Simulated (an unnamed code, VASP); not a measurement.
**Two plane-wave programs on TlCl**

Contents of INCAR:

```
SYSTEM = TlCl
PREC = Accurate
ENCUT = 500
EDIFF = 1E-6
ISMEAR = 0
SIGMA = 0.011
LREAL = .FALSE.
LASPH = .TRUE.
NELM = 120
ALGO = Normal
ISIF = 2
LWAVE = .FALSE.
LCHARG = .FALSE.
GGA = PE
NBANDS = 17
GGA_COMPAT = .FALSE.
```

File KPOINTS:

```
regular mesh
0
G
  7 7 7
  0 0 0
```

The input POSCAR:

```
TlCl
1.0
    3.8340000000      0.0000000000      0.0000000000
    0.0000000000      3.8340000000      0.0000000000
    0.0000000000      0.0000000000      3.8340000000
Tl Cl
1 1
Direct
    0.0000000000      0.0000000000      0.0000000000
    0.5000000000      0.5000000000      0.5000000000
```

The input input.yaml:

```yaml
crystal:
  lattice:
    - [3.834, 0.0, 0.0]
    - [0.0, 3.834, 0.0]
    - [0.0, 0.0, 3.834]
  atoms:
    - { symbol: Tl, position: [0.0, 0.0, 0.0] }
    - { symbol: Cl, position: [0.5, 0.5, 0.5] }
hamiltonian:
  xc: pbe
  pseudopotentials: { kind: paw }
kpoints:
  mp_grid: { grid: [7, 7, 7] }
scf:
  occupations: { method: gaussian, width: 0.011 }
output:
  forces: true
  stress: true
  eigenvalues: true
```

Alike in both runs: task single point; functional PBE; k mesh 7 × 7 × 7; occupations gaussian, width 0.011 eV; no spin polarisation.

|  | VASP | unnamed code |
| --- | --- | --- |
| version | VASP 6.6.1 | unnamed code |
| potentials or method | VASP PAW PBE potentials, release 64 (Tl_d, Cl) | unnamed-code PAW |
| plane-wave cutoff (eV) | 500 | 420 |
| valence electrons in the cell | 20 | 20 |

|  | VASP | unnamed code | unnamed code less VASP |
| --- | --- | --- | --- |
| gap on the k mesh at the Fermi level (eV) | 2.54 | 2.54 | -0.005 |
| least direct gap on the mesh (eV) | 2.54 | 2.54 | -0.005 |
| pressure (GPa) | 1.2 | 1.3 | +0.07 |

The functional is the same, so the differences come from potentials, cutoffs and numerics.

Spin-orbit coupling is off throughout. Noted on the unnamed code's run: odd divisions of the mesh miss points on the zone boundary, where band edges often lie, so the gap on the mesh can be too wide.

How long it took:

|  | VASP | unnamed code |
| --- | --- | --- |
| wall time | not given | 0.62 s |
| run on | 1 core | 2 threads |
| processor | Intel Xeon 6975P-C (Granite Rapids) | Arm Neoverse V2 |
| launch command | `mpirun -np 1 vasp_std > vasp.out` | `dft run input.yaml --threads 2 --pin off --max-ram 5632MiB --backend cpu --events-out ev --progress --plain --runs-dir out` |

Each time is that of a single run on a shared host, so it is rough. A run may also have computed things that aren't shown. The unnamed code was a development build. These times show the scale of the cost.
